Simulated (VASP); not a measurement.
# Sc (P-1) in VASP: notebook

The runs below take Sc through relaxation of cell and atoms, with RPBE, revPBE.

Program: VASP 6.6.1. These are calculated values, not measurements. Logs are shortened: lines on timing, memory, paths and dates and some standing lists are left out, and cuts for length are marked.

## Step 1: The cell of the first run

The typed cell holds 1 atom: a = 3.202 Å, b = 3.216 Å, c = 3.226 Å, α = 61.44°, β = 61.31°, γ = 62.16°.

## Step 2: Relaxation of cell and atoms, RPBE

File INCAR:

```
SYSTEM = Sc
ALGO     = Fast           ! electronic algorithm
EDIFF    = 1E-6           ! SCF threshold, eV
EDIFFG   = -0.01          ! ionic threshold
ENCUT    = 600            ! plane-wave cutoff, eV
GGA      = RP             ! functional
IBRION   = 2              ! ionic algorithm
ISIF     = 3              ! what is computed and relaxed
ISMEAR   = -1             ! smearing method
LASPH    = .TRUE.         ! aspherical terms in the spheres
LCHARG   = .FALSE.        ! write CHGCAR
LREAL    = .FALSE.        ! projectors in reciprocal space
LWAVE    = .FALSE.        ! write WAVECAR
NELM     = 100            ! most SCF steps
NSW      = 60             ! ionic steps
PREC     = Accurate       ! precision mode
SIGMA    = 0.05           ! smearing width, eV
```

File KPOINTS:

```
k-points
0
G
  10 10 10
  0 0 0
```

File POSCAR:

```
Sc
1.0
    3.2019616822      0.0000000000      0.0000000000
    1.5021078373      2.8441406042      0.0000000000
    1.5489936237      0.9264468030      2.6741812389
Sc
1
Direct
    0.0000000000      0.0000000000      0.0000000000
```

Potentials or basis: VASP PAW PBE potentials, release 64 (Sc_sv).

The run is started by

```bash
$ cat potpaw_PBE.64/Sc_sv/POTCAR > POTCAR
$ mpirun -np 1 vasp_std > vasp.out
```

OUTCAR:

```text
SYSTEM = Sc
   EDIFF = 1E-6
   EDIFFG = -0.01
   ENCUT = 600
   GGA = RP
   IBRION = 2
   ISIF = 3
   ISMEAR = -1
   LASPH = .TRUE.
   LREAL = .FALSE.
   NELM = 100
   NSW = 60
   PREC = Accurate

 ion  position               nearest neighbor table
   1  0.000  0.000  0.000-

  LATTYP: Found a triclinic cell.
 ALAT       =     5.5387539049
 B/A-ratio  =     0.5824933604
 C/A-ratio  =     0.5982217248
 COS(alpha) =     0.0001760715
 COS(beta)  =     0.3017446046
 COS(gamma) =     0.8601547047

  Lattice vectors:

 A1 = (  -3.0511014610,  -3.7705874072,  -2.6741812389)
 A2 = (  -1.5489936237,  -0.9264468030,  -2.6741812389)
 A3 = (   1.6998538449,  -2.8441406042,   0.0000000000)

Analysis of symmetry for initial positions (statically):
=====================================================================
 Subroutine PRICEL returns:
 Original cell was already a primitive cell.

 Routine SETGRP: Setting up the symmetry group for a
 triclinic supercell.

 Subroutine GETGRP returns: Found  2 space group operations
 (whereof  2 operations were pure point group operations)
 out of a pool of  2 trial point group operations.

The static configuration has the point symmetry S_2 .

Analysis of symmetry for dynamics (positions and initial velocities):
=====================================================================
 Subroutine PRICEL returns:
 Original cell was already a primitive cell.

 Routine SETGRP: Setting up the symmetry group for a
 triclinic supercell.

 Subroutine GETGRP returns: Found  2 space group operations
 (whereof  2 operations were pure point group operations)
 out of a pool of  2 trial point group operations.

The dynamic configuration has the point symmetry S_2 .

 Subroutine INISYM returns: Found  2 space group operations
 (whereof  2 operations are pure point group operations),
 and found     1 'primitive' translations

----------------------------------------------------------------------------------------

                                     Primitive cell

  volume of cell :      24.3533

  direct lattice vectors                    reciprocal lattice vectors
     3.201961682  0.000000000  0.000000000     0.312308547 -0.164943011 -0.123758636
     1.502107837  2.844140604  0.000000000     0.000000000  0.351600058 -0.121808778
     1.548993624  0.926446803  2.674181239     0.000000000  0.000000000  0.373946233

  length of vectors
     3.201961682  3.216436496  3.226287375     0.374244606  0.372102108  0.373946233

  position of ions in fractional coordinates (direct lattice)
     0.000000000  0.000000000  0.000000000

  ion indices of the primitive-cell ions
   primitive index   ion index
                 1           1

----------------------------------------------------------------------------------------

 KPOINTS: k-points

Automatic generation of k-mesh.
 Grid dimensions read from file:
 generate k-points for:   10   10   10

 Generating k-lattice:

  Cartesian coordinates                     Fractional coordinates (reciprocal lattice)
     0.031230855 -0.016494301 -0.012375864     0.100000000  0.000000000  0.000000000
     0.000000000  0.035160006 -0.012180878     0.000000000  0.100000000  0.000000000
     0.000000000  0.000000000  0.037394623     0.000000000  0.000000000  0.100000000

  Length of vectors
     0.037424461  0.037210211  0.037394623

  Shift w.r.t. Gamma in fractional coordinates (k-lattice)
     0.000000000  0.000000000  0.000000000

 Subroutine IBZKPT returns following result:
 ===========================================

 Found    504 irreducible k-points:

 Following reciprocal coordinates:
            Coordinates               Weight
  0.000000  0.000000  0.000000      1.000000
  0.100000 -0.000000 -0.000000      2.000000
  0.200000 -0.000000 -0.000000      2.000000
  0.300000  0.000000  0.000000      2.000000
  0.400000  0.000000  0.000000      2.000000
  0.500000 -0.000000  0.000000      1.000000
[... 16 lines left out ...]
 -0.400000  0.200000 -0.000000      2.000000
 -0.300000  0.200000 -0.000000      2.000000
 [... further k-points ...]
   k-points           NKPTS =    504   k-points in BZ     NKDIM =    504   number of bands    NBANDS=      9
   number of dos      NEDOS =    301   number of ions     NIONS =      1
   total plane-waves  NPLWV =  21952
   dimension x,y,z NGX =    28 NGY =   28 NGZ =   28
   dimension x,y,z NGXF=    56 NGYF=   56 NGZF=   56
   ions per type =               1
   NGX,Y,Z   is equivalent  to a cutoff of  14.54, 14.47, 14.43 a.u.
   NGXF,Y,Z  is equivalent  to a cutoff of  29.08, 28.94, 28.86 a.u.
 SYSTEM =  Sc
   PREC   = accura    normal or accurate (medium, high low for compatibility)
   ISTART =      0    job   : 0-new  1-cont  2-samecut
   ICHARG =      2    charge: 1-file 2-atom 10-const
   ISPIN  =      1    spin polarized calculation?
   LNONCOLLINEAR =      F non collinear calculations
   LSORBIT =      F    spin-orbit coupling
   LASPH  =      T    aspherical Exc in radial PAW
   ENCUT  =  600.0 eV  44.10 Ry    6.64 a.u.   6.40  6.42  6.44*2*pi/ulx,y,z
   NELM   =    100;   NELMIN=  2; NELMDL= -5     # of ELM steps
   EDIFF  = 0.1E-05   stopping-criterion for ELM
   LREAL  =      F    real-space projection
   EDIFFG = -.1E-01   stopping-criterion for IOM
   NSW    =     60    number of steps for IOM
   IBRION =      2    ionic relax: 0-MD 1-quasi-New 2-CG
   NFREE  =      1    steps in history (QN), initial steepest desc. (CG)
   ISIF   =      3    stress and relaxation
   ISYM   =      2    0-nonsym 1-usesym 2-fastsym
   POTIM  = 0.5000    time-step for ionic-motion
   TEBEG  =    0.0;   TEEND  =   0.0 temperature during run
   PSTRESS=    0.0 pullay stress
   NELECT =      11.0000    total number of electrons
   NUPDOWN=      -1.0000    fix difference up-down
   EMIN   =  10.00;   EMAX   =-10.00  energy-range for DOS
   EFERMI =   0.00;   METHOD = LEGACY
   ISMEAR =    -1;   SIGMA  =   0.05  broadening in eV -4-tet -1-fermi 0-gaus
   EFERMI_NEDOS =   21; number of points for ismear=-14 and -15
   IALGO  =     68    algorithm
   IMIX   =      4    mixing-type and parameters
     AMIX     =   0.40;   BMIX     =  1.00
     AMIX_MAG =   1.60;   BMIX_MAG =  1.00
  volume/ion in A,a.u.               =      24.35       164.34
  Fermi-wavevector in a.u.,A,eV,Ry     =   1.256087  2.373660 21.466653  1.577755
  Thomas-Fermi vector in A             =   2.389812
   LORBIT       =      0    0 simple, 1 ext, 2 COOP (PROOUT), +10 PAW based schemes
   GGA     = RP    functional components
   LHFCALC =     F    Hartree Fock is set to
   AEXX    =    0.0000 exact exchange contribution
   IVDW    =     0    specifies the selected vdW correction
   LEPSILON=     F    determine dielectric tensor
   LRPA    =     F    only Hartree local field effects (RPA)
 conjugate gradient relaxation of ions
 non-spin polarized calculation
 RMM-DIIS sequential band-by-band and
  energy-cutoff  :      600.00
  volume of cell :       24.35
 maximum number of plane-waves:       837
 NGX is ok and might be reduce to    28

--------------------------------------- Ionic step        1  -------------------------------------------

 number of electron      10.9999999 magnetization

 Free energy of the ion-electron system (eV)
  ---------------------------------------------------
  ext. energy  EPLUGINS =         0.00000000
  ---------------------------------------------------
  free energy    TOTEN  =        -5.88142315 eV

  energy without entropy =       -5.86342810  energy(sigma->0) =       -5.87242563

------------------------ aborting loop because EDIFF is reached ----------------------------------------

  FORCE on cell =-STRESS in cart. coord.  units (eV):
  Direction    XX          YY          ZZ          XY          YZ          ZX
  --------------------------------------------------------------------------------------
  -------------------------------------------------------------------------------------
  Total        0.5979965      0.3814802      0.3798952      0.1521636      0.0666433      0.0818234
  in kB       39.3415260     25.0971594     24.9928863     10.0106759      4.3843859      5.3830727
  external PRESSURE =      29.8105239 kB  Pullay stress =       0.0000000 kB
[... 160 lines left out ...]
  energy  without entropy=       -5.8794736742  energy(sigma->0) =       -5.88904325

--------------------------------------- Ionic step        6  -------------------------------------------

 number of electron      11.0000000 magnetization

 Free energy of the ion-electron system (eV)
  ---------------------------------------------------
  ext. energy  EPLUGINS =         0.00000000
  ---------------------------------------------------
  free energy    TOTEN  =        -5.89863738 eV

  energy without entropy =       -5.87945978  energy(sigma->0) =       -5.88904858

 E-fermi :   3.5935     XC(G=0):  -9.5845

 val. band max:        3.5930934179   @ k =   0.4000  -0.4000   0.2000
 cond. band min:       3.5935155121   @ k =  -0.1000  -0.1000   0.4000
 fundamental gap:      0.0004220943
 Fermi energy:         3.5935008741

 k-point     1 :       0.0000    0.0000    0.0000
  band No.  band energies     occupation
      1     -46.1043      2.00000
      2     -24.4786      2.00000
      3     -24.4774      2.00000
      4     -24.4773      2.00000
      5      -1.5101      2.00000
      6       5.1200      0.00000
      7       5.1215      0.00000
      8       5.1638      0.00000
      9       6.4072      0.00000
[... 265 lines left out ...]
 k-point    24 :      -0.3000    0.2000   -0.0000
  band No.  band energies     occupation
      1     -46.0566      2.00000
      2     -24.7295      2.00000
      3     -24.6021      2.00000
      4     -24.5237      2.00000
      5       1.7659      2.00000
      6       3.8438      0.01330
      7       4.4713      0.00000
      8       5.6023      0.00000
      9       6.4776      0.00000

 [... further k-points ...]
[... 5 lines left out ...]
  --------------------------------------------------------------------------------------
  -------------------------------------------------------------------------------------
  Total       -0.0023458     -0.0089691     -0.0033161      0.0059935     -0.0055729     -0.0092918
  in kB       -0.1459214     -0.5579308     -0.2062821      0.3728297     -0.3466653     -0.5780062
  external PRESSURE =      -0.3033781 kB  Pullay stress =       0.0000000 kB
[... 16 lines left out ...]
  FREE ENERGIE OF THE ION-ELECTRON SYSTEM (eV)
  ---------------------------------------------------
  free  energy   TOTEN  =        -5.8986373760 eV

  energy  without entropy=       -5.8794597785  energy(sigma->0) =       -5.88904858

 reached required accuracy - stopping structural energy minimisation
```

It took 4.6 min on 1 thread of Intel Xeon 6975P-C (Granite Rapids), shared host; peak memory 0.29 GiB.

Results:

```yaml
Free_energy: -5.8986 eV
Relaxed_volume: 25.76 Å³/atom
Relaxed_cell: a = 3.311 Å, b = 3.311 Å, c = 3.323 Å, α = 59.88°, β = 59.88°, γ = 60.24°
Space_group_after_relaxing_to_0.1_Å: Fm-3m (No. 225)
Energy_gained_by_relaxing: 17.2 meV/atom
Ionic_steps: 6
Pressure_after_relaxing: 0.0 GPa
Band_gap_on_the_k_mesh: zero (an odd number of electrons rules out a gap without spin polarisation)
```

The path:
| step | energy change (eV) | largest force (eV/Å) | pressure (GPa) | volume (Å³) |
| --- | --- | --- | --- | --- |
| 1 | 0.0000 | 0.0000 | 2.98 | 24.35 |
| 2 | -0.0157 | 0.0000 | -0.42 | 25.98 |
| 3 | -0.0158 | 0.0000 | -0.22 | 25.87 |
| 4 | -0.0168 | 0.0000 | -0.09 | 25.81 |
| 5 | -0.0172 | 0.0000 | 0.04 | 25.73 |
| 6 | -0.0172 | 0.0000 | -0.03 | 25.76 |

Final structure:
```cif
data_structure
_symmetry_space_group_name_H-M 'P 1'
_symmetry_Int_Tables_number 1
_cell_length_a 3.3109
_cell_length_b 3.3112
_cell_length_c 3.3226
_cell_angle_alpha 59.878
_cell_angle_beta 59.878
_cell_angle_gamma 60.243
_cell_volume 25.76
loop_
_atom_site_label
_atom_site_type_symbol
_atom_site_fract_x
_atom_site_fract_y
_atom_site_fract_z
_atom_site_occupancy
Sc1 Sc 0.00000 0.00000 0.00000 1
```

Caveat: the PAW data sets were made with another functional, which shifts forces and pressure a little.

## Step 3: Relaxation of cell and atoms, revPBE

File INCAR:

```
SYSTEM = Sc
PREC = Accurate ; ENCUT = 600
EDIFF = 1E-6 ; ISMEAR = -1
SIGMA = 0.05 ; LREAL = .FALSE.
LASPH = .TRUE. ; NELM = 100
ALGO = Fast ; ISIF = 3
LWAVE = .FALSE. ; LCHARG = .FALSE.
GGA = RE ; IBRION = 2
NSW = 60 ; EDIFFG = -0.01
```

File KPOINTS:

```
Automatic mesh
0
G
  10 10 10
  0 0 0
```

POSCAR is that of step 2.

Potentials or basis: VASP PAW PBE potentials, release 64 (Sc_sv).

The run is started by

```bash
$ cat potpaw_PBE.64/Sc_sv/POTCAR > POTCAR
$ mpirun -np 1 vasp_std > vasp.out
```

Run time: 4.5 min. Hardware: 1 thread of Intel Xeon 6975P-C (Granite Rapids), shared host; peak memory 0.29 GiB.

Results (log left out):

| Property | Result |
| --- | --- |
| Free energy | -5.9555 eV |
| Relaxed volume | 25.47 Å³/atom |
| Relaxed cell | a = 3.299 Å, b = 3.299 Å, c = 3.310 Å, α = 59.87°, β = 59.87°, γ = 60.24° |
| Space group after relaxing (to 0.1 Å) | Fm-3m (No. 225) |
| Energy gained by relaxing | 13.0 meV/atom |
| Ionic steps | 6 |
| Pressure after relaxing | 0.0 GPa |
| Band gap on the k mesh | zero (an odd number of electrons rules out a gap without spin polarisation) |

Stress tensor (GPa, compression positive):
```
 0.01  0.03 -0.05
 0.03 -0.02 -0.03
-0.05 -0.03  0.01
```

The path:
| step | energy change (eV) | largest force (eV/Å) | pressure (GPa) | volume (Å³) |
| --- | --- | --- | --- | --- |
| 1 | 0.0000 | 0.0000 | 2.42 | 24.35 |
| 2 | -0.0115 | 0.0000 | -0.36 | 25.67 |
| 3 | -0.0116 | 0.0000 | -0.28 | 25.62 |
| 4 | -0.0126 | 0.0000 | -0.12 | 25.54 |
| 5 | -0.0129 | 0.0000 | 0.03 | 25.46 |
| 6 | -0.0130 | 0.0000 | 0.00 | 25.47 |

Final structure:
```xyz
1
Lattice="3.2985 0.0513 0.0218 1.5930 2.8891 0.0271 1.6288 0.9740 2.7125" Properties=species:S:1:pos:R:3 pbc="T T T"
Sc    1.6288    0.9740    2.7125
```

Levels at points of the mesh, in eV from the Fermi level:
| k point | band 2 | band 3 | band 4 | band 5 | band 6 | band 7 | band 8 | band 9 |
| --- | --- | --- | --- | --- | --- | --- | --- | --- |
| (0.00, 0.00, 0.00) | -28.02 | -28.01 | -28.01 | -5.13 | 1.54 | 1.54 | 1.58 | 2.84 |
| (0.50, 0.00, 0.00) | -28.36 | -28.06 | -28.06 | -1.72 | 0.15 | 1.43 | 1.47 | 3.70 |
| (0.00, 0.50, 0.00) | -28.36 | -28.06 | -28.06 | -1.72 | 0.15 | 1.43 | 1.48 | 3.70 |
| (0.50, 0.50, 0.00) | -28.34 | -28.14 | -28.14 | -1.44 | -0.58 | 1.86 | 3.71 | 3.93 |
| (0.00, 0.00, 0.50) | -28.36 | -28.06 | -28.06 | -1.72 | 0.15 | 1.43 | 1.47 | 3.72 |
| (0.50, 0.00, 0.50) | -28.34 | -28.14 | -28.13 | -1.45 | -0.56 | 1.76 | 3.71 | 3.92 |
| (0.00, 0.50, 0.50) | -28.34 | -28.14 | -28.13 | -1.45 | -0.56 | 1.76 | 3.71 | 3.94 |
| (0.50, 0.50, 0.50) | -28.36 | -28.06 | -28.06 | -1.72 | 0.15 | 1.43 | 1.48 | 3.71 |

Caveat: the PAW data sets were made with another functional, which shifts forces and pressure a little.
